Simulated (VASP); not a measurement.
# Tl2ZnCdC6N6 (Fm-3m) in VASP: relaxation of cell and atoms with PBE

Aim: the relaxation of cell and atoms of Tl2ZnCdC6N6 with PBE.

Everything below comes from runs of VASP 6.6.1. Logs are shortened: lines on timing, memory, paths and dates and some standing lists are left out, and cuts for length are marked.

### 1 The cell of the first run

It takes space group Fm-3m (No. 225, cubic). The conventional cell has a = 11.413 Å, b = 11.413 Å, c = 11.413 Å, α = 90.00°, β = 90.00°, γ = 90.00°. Zn (site symmetry m-3m) has 6 N at 2.13 Å within 2.8 Å. Within 5.3 Å of Tl (site symmetry -43m) lie 12 C at 4.06 Å and 12 N at 4.10 Å and 4 Zn at 4.94 Å and 4 Cd at 4.94 Å. Cd (site symmetry m-3m) has 6 C at 2.40 Å within 3.2 Å. C (site symmetry 4mm) has 1 N at 1.17 Å within 1.6 Å. N (site symmetry 4mm) has 1 C at 1.17 Å within 1.6 Å.

### 2 Relaxation of cell and atoms, PBE

Input file INCAR:

```
PREC = Accurate ; ENCUT = 600
EDIFF = 1E-6 ; ISMEAR = 0
SIGMA = 0.02 ; LREAL = Auto
LASPH = T ; NELM = 100
ALGO = Normal ; ISIF = 3
LWAVE = F ; LCHARG = F
GGA = PE ; IBRION = 2
NSW = 100 ; EDIFFG = -0.01
```

Input file KPOINTS:

```
Automatic mesh
0
Gamma
  4 4 4
```

Input file POSCAR:

```
Tl2ZnCdC6N6
1.0
    0.0000000000      5.7062500666      5.7062500666
    5.7062500666      0.0000000000      5.7062500666
    5.7062500666      5.7062500666      0.0000000000
Zn Tl Cd C N
1 2 1 6 6
Direct
    0.5000000000      0.5000000000      0.5000000000
    0.2500000000      0.2500000000      0.2500000000
    0.7500000000      0.7500000000      0.7500000000
    0.0000000000      0.0000000000      0.0000000000
    0.7894669156      0.2105330844      0.2105330844
    0.2105330844      0.7894669156      0.2105330844
    0.2105330844      0.2105330844      0.7894669156
    0.2105330844      0.7894669156      0.7894669156
    0.7894669156      0.2105330844      0.7894669156
    0.7894669156      0.7894669156      0.2105330844
    0.6869596665      0.3130403335      0.3130403335
    0.3130403335      0.6869596665      0.3130403335
    0.3130403335      0.3130403335      0.6869596665
    0.3130403335      0.6869596665      0.6869596665
    0.6869596665      0.3130403335      0.6869596665
    0.6869596665      0.6869596665      0.3130403335
```

Potentials or basis: VASP PAW PBE potentials, release 64 (Zn, Tl_d, Cd, C, N).

On the command line:

```console
> cat potpaw_PBE.64/Zn/POTCAR potpaw_PBE.64/Tl_d/POTCAR potpaw_PBE.64/Cd/POTCAR potpaw_PBE.64/C/POTCAR potpaw_PBE.64/N/POTCAR > POTCAR
> mpirun -np 1 vasp_std > vasp.out
```

OUTCAR:

```text
PREC = Accurate
   ENCUT = 600
   EDIFF = 1E-6
   ISMEAR = 0
   LREAL = Auto
   LASPH = T
   NELM = 100
   ISIF = 3
   GGA = PE
   IBRION = 2
   NSW = 100
   EDIFFG = -0.01

 ion  position               nearest neighbor table
   1  0.500  0.500  0.500-  11 2.13  12 2.13  13 2.13  14 2.13  15 2.13  16 2.13
   2  0.250  0.250  0.250-
   3  0.750  0.750  0.750-
   4  0.000  0.000  0.000-   5 2.40   6 2.40   7 2.40   8 2.40   9 2.40  10 2.40
   5  0.789  0.211  0.211-  11 1.17   4 2.40
   6  0.211  0.789  0.211-  12 1.17   4 2.40
   7  0.211  0.211  0.789-  13 1.17   4 2.40
   8  0.211  0.789  0.789-  14 1.17   4 2.40
   9  0.789  0.211  0.789-  15 1.17   4 2.40
  10  0.789  0.789  0.211-  16 1.17   4 2.40
  11  0.687  0.313  0.313-   5 1.17   1 2.13
  12  0.313  0.687  0.313-   6 1.17   1 2.13
  13  0.313  0.313  0.687-   7 1.17   1 2.13
  14  0.313  0.687  0.687-   8 1.17   1 2.13
  15  0.687  0.313  0.687-   9 1.17   1 2.13
  16  0.687  0.687  0.313-  10 1.17   1 2.13

  LATTYP: Found a face centered cubic cell.
 ALAT       =    11.4125001332

  Lattice vectors:

 A1 = (   0.0000000000,   5.7062500666,   5.7062500666)
 A2 = (   5.7062500666,   0.0000000000,   5.7062500666)
 A3 = (   5.7062500666,   5.7062500666,   0.0000000000)

Analysis of symmetry for initial positions (statically):
=====================================================================
 Subroutine PRICEL returns:
 Original cell was already a primitive cell.

 Routine SETGRP: Setting up the symmetry group for a
 face centered cubic supercell.

 Subroutine GETGRP returns: Found 48 space group operations
 (whereof 48 operations were pure point group operations)
 out of a pool of 48 trial point group operations.

The static configuration has the point symmetry O_h .

Analysis of symmetry for dynamics (positions and initial velocities):
=====================================================================
 Subroutine PRICEL returns:
 Original cell was already a primitive cell.

 Routine SETGRP: Setting up the symmetry group for a
 face centered cubic supercell.

 Subroutine GETGRP returns: Found 48 space group operations
 (whereof 48 operations were pure point group operations)
 out of a pool of 48 trial point group operations.

The dynamic configuration has the point symmetry O_h .

 Subroutine INISYM returns: Found 48 space group operations
[... 94 lines left out ...]
   dimension x,y,z NGXF=   128 NGYF=  128 NGZF=  128
   ions per type =               1   2   1   6   6
   NGX,Y,Z   is equivalent  to a cutoff of  13.18, 13.18, 13.18 a.u.
   NGXF,Y,Z  is equivalent  to a cutoff of  26.37, 26.37, 26.37 a.u.
 SYSTEM =  unknown system
   PREC   = accura    normal or accurate (medium, high low for compatibility)
   ISTART =      0    job   : 0-new  1-cont  2-samecut
   ICHARG =      2    charge: 1-file 2-atom 10-const
   ISPIN  =      1    spin polarized calculation?
   LNONCOLLINEAR =      F non collinear calculations
   LSORBIT =      F    spin-orbit coupling
   LASPH  =      T    aspherical Exc in radial PAW
   ENCUT  =  600.0 eV  44.10 Ry    6.64 a.u.  16.12 16.12 16.12*2*pi/ulx,y,z
   NELM   =    100;   NELMIN=  2; NELMDL= -5     # of ELM steps
   EDIFF  = 0.1E-05   stopping-criterion for ELM
   LREAL  =      T    real-space projection
   EDIFFG = -.1E-01   stopping-criterion for IOM
   NSW    =    100    number of steps for IOM
   IBRION =      2    ionic relax: 0-MD 1-quasi-New 2-CG
   NFREE  =      1    steps in history (QN), initial steepest desc. (CG)
   ISIF   =      3    stress and relaxation
   ISYM   =      2    0-nonsym 1-usesym 2-fastsym
   POTIM  = 0.5000    time-step for ionic-motion
   TEBEG  =    0.0;   TEEND  =   0.0 temperature during run
   PSTRESS=    0.0 pullay stress
   NELECT =     104.0000    total number of electrons
   NUPDOWN=      -1.0000    fix difference up-down
   EMIN   =  10.00;   EMAX   =-10.00  energy-range for DOS
   EFERMI =   0.00;   METHOD = LEGACY
   ISMEAR =     0;   SIGMA  =   0.02  broadening in eV -4-tet -1-fermi 0-gaus
   EFERMI_NEDOS =   21; number of points for ismear=-14 and -15
   IALGO  =     38    algorithm
   IMIX   =      4    mixing-type and parameters
     AMIX     =   0.40;   BMIX     =  1.00
     AMIX_MAG =   1.60;   BMIX_MAG =  1.00
  volume/ion in A,a.u.               =      23.23       156.73
  Fermi-wavevector in a.u.,A,eV,Ry     =   1.070841  2.023597 15.601818  1.146701
  Thomas-Fermi vector in A             =   2.206564
   LORBIT       =      0    0 simple, 1 ext, 2 COOP (PROOUT), +10 PAW based schemes
   GGA     = PE    functional components
   LHFCALC =     F    Hartree Fock is set to
   AEXX    =    0.0000 exact exchange contribution
   IVDW    =     0    specifies the selected vdW correction
   LEPSILON=     F    determine dielectric tensor
   LRPA    =     F    only Hartree local field effects (RPA)
 conjugate gradient relaxation of ions
 non-spin polarized calculation
 Gauss-broadening in eV      SIGMA  =   0.02
  energy-cutoff  :      600.00
  volume of cell :      371.61
 maximum number of plane-waves:     12440
   NGX = 33   NGY = 33   NGZ = 33

--------------------------------------- Ionic step        1  -------------------------------------------

 number of electron     103.9999995 magnetization

 Free energy of the ion-electron system (eV)
  ---------------------------------------------------
  ext. energy  EPLUGINS =         0.00000000
  ---------------------------------------------------
  free energy    TOTEN  =      -104.84168107 eV

  energy without entropy =     -104.84168107  energy(sigma->0) =     -104.84168107

------------------------ aborting loop because EDIFF is reached ----------------------------------------

  FORCE on cell =-STRESS in cart. coord.  units (eV):
  Direction    XX          YY          ZZ          XY          YZ          ZX
  --------------------------------------------------------------------------------------
  -------------------------------------------------------------------------------------
  Total        1.1777146      1.1777146      1.1777146      0.0000000      0.0000000      0.0000000
  in kB        5.0777143      5.0777143      5.0777143      0.0000000      0.0000000      0.0000000
  external PRESSURE =       5.0777143 kB  Pullay stress =       0.0000000 kB
[... 237 lines left out ...]
--------------------------------------- Ionic step        6  -------------------------------------------

 number of electron     103.9999999 magnetization

 Free energy of the ion-electron system (eV)
  ---------------------------------------------------
  ext. energy  EPLUGINS =         0.00000000
  ---------------------------------------------------
  free energy    TOTEN  =      -104.84641218 eV

  energy without entropy =     -104.84641218  energy(sigma->0) =     -104.84641218

 E-fermi :  -0.7474     XC(G=0):  -7.3412

 val. band max:       -0.8841732314   @ k =   0.5000   0.5000   0.0000
 cond. band min:       1.6489736278   @ k =   0.5000   0.5000   0.0000
 fundamental gap:      2.5331468592
 Fermi energy:        -0.7474488707

 k-point     1 :       0.0000    0.0000    0.0000
  band No.  band energies     occupation
      1     -17.4781      2.00000
      2     -17.3249      2.00000
      3     -17.3249      2.00000
      4     -17.3249      2.00000
      5     -17.2722      2.00000
      6     -17.2721      2.00000
[... 552 lines left out ...]
  FREE ENERGIE OF THE ION-ELECTRON SYSTEM (eV)
  ---------------------------------------------------
  free  energy   TOTEN  =      -104.8464121843 eV

  energy  without entropy=     -104.8464121843  energy(sigma->0) =     -104.84641218

 reached required accuracy - stopping structural energy minimisation
```

OSZICAR:

```text
N       E                     dE             d eps       ncg     rms          rms(c)
DAV:   1     0.823616100992E+03    0.82362E+03   -0.53238E+04   992   0.171E+03
DAV:   2    -0.117275975891E+02   -0.83534E+03   -0.80442E+03  1160   0.382E+02
DAV:   3    -0.116778383896E+03   -0.10505E+03   -0.10436E+03  1102   0.132E+02
[... 52 lines left out ...]
DAV:   3    -0.104846489623E+03    0.53191E-03   -0.16476E-03  1064   0.205E-01    0.113E-01
DAV:   4    -0.104846431336E+03    0.58287E-04   -0.20803E-04  1344   0.967E-02    0.537E-02
DAV:   5    -0.104846417458E+03    0.13878E-04   -0.67285E-05  1364   0.394E-02    0.182E-02
DAV:   6    -0.104846412449E+03    0.50090E-05   -0.22833E-05  1180   0.186E-02    0.456E-03
DAV:   7    -0.104846412184E+03    0.26465E-06   -0.21561E-06   772   0.730E-03
   6 F= -.10484641E+03 E0= -.10484641E+03  d E =-.104162E-02
```

CONTCAR:

```text
Tl2ZnCdC6N6
   1.00000000000000
    -0.0000000000000000    5.7178573645383430    5.7178573645383430
     5.7178573645383430   -0.0000000000000000    5.7178573645383430
     5.7178573645383430    5.7178573645383430    0.0000000000000000
  Zn              Tl              Cd              C               N
     1     2     1     6     6
Direct
     0.5000000000000000    0.5000000000000000    0.5000000000000000
     0.2500000000000000    0.2500000000000000    0.2500000000000000
     0.7500000000000000    0.7500000000000000    0.7500000000000000
     0.0000000000000000    0.0000000000000000    0.0000000000000000
     0.7895136141926005    0.2104863858073996    0.2104863858073996
     0.2104863858073996    0.7895136141926005    0.2104863858073996
[... 8 lines left out ...]
     0.6869095843349516    0.3130904156650482    0.6869095843349516
     0.6869095843349516    0.6869095843349516    0.3130904156650482

  0.00000000E+00  0.00000000E+00  0.00000000E+00
  0.00000000E+00  0.00000000E+00  0.00000000E+00
  0.00000000E+00  0.00000000E+00  0.00000000E+00
  0.00000000E+00  0.00000000E+00  0.00000000E+00
  0.00000000E+00  0.00000000E+00  0.00000000E+00
  0.00000000E+00  0.00000000E+00  0.00000000E+00
[... 8 lines left out ...]
  0.00000000E+00  0.00000000E+00  0.00000000E+00
  0.00000000E+00  0.00000000E+00  0.00000000E+00
```

Wall time 38 min (1 thread of Intel Xeon Platinum 8488C (Sapphire Rapids), shared host); peak memory 0.73 GiB.

What came out:

```
Free energy                           : -104.8464 eV
Relaxed volume                        : 23.37 Å³/atom
Relaxed cell                          : a = 8.086 Å, b = 8.086 Å, c = 8.086 Å, α = 60.00°, β = 60.00°, γ = 60.00°
Space group after relaxing (to 0.1 Å) : Fm-3m (No. 225)
Energy gained by relaxing             : 0.3 meV/atom
Ionic steps                           : 6
Pressure after relaxing               : 0.0 GPa
Largest force after relaxing          : 0.006 eV/Å
Band gap on the k mesh                : 2.53 eV
```

Forces in eV/Å, atoms in the order of the input:
```
Zn   0.000  0.000  0.000
Tl   0.000  0.000  0.000
Tl   0.000  0.000  0.000
Cd   0.000  0.000  0.000
C    0.006  0.000  0.000
C    0.000  0.006  0.000
C    0.000  0.000  0.006
C   -0.006  0.000  0.000
C    0.000 -0.006  0.000
C    0.000  0.000 -0.006
N    0.000  0.000  0.000
N    0.000  0.000  0.000
N    0.000  0.000  0.000
N    0.000  0.000  0.000
N    0.000  0.000  0.000
N    0.000  0.000  0.000
```

Step by step:
```
step  energy change (eV)  largest force (eV/Å)  pressure (GPa)  volume (Å³)
   1              0.0000                0.3579            0.51       371.61
   2              0.3761                3.5173           -3.20       375.58
   3             -0.0037                0.0308            0.14       371.95
   4             -0.0037                0.0195            0.16       371.94
   5             -0.0045                0.0117            0.07       372.99
   6             -0.0047                0.0058            0.01       373.88
```

Final structure:
```
Zn Tl Cd C N
1.0
     0.00000    5.71786    5.71786
     5.71786    0.00000    5.71786
     5.71786    5.71786    0.00000
Zn Tl Cd C N
1 2 1 6 6
Direct
  0.50000 0.50000 0.50000
  0.25000 0.25000 0.25000
  0.75000 0.75000 0.75000
  0.00000 0.00000 0.00000
  0.78951 0.21049 0.21049
  0.21049 0.78951 0.21049
  0.21049 0.21049 0.78951
  0.21049 0.78951 0.78951
  0.78951 0.21049 0.78951
  0.78951 0.78951 0.21049
  0.68691 0.31309 0.31309
  0.31309 0.68691 0.31309
  0.31309 0.31309 0.68691
  0.31309 0.68691 0.68691
  0.68691 0.31309 0.68691
  0.68691 0.68691 0.31309
```

Caveat: spin-orbit coupling is left out, which moves the levels of the heavy elements.
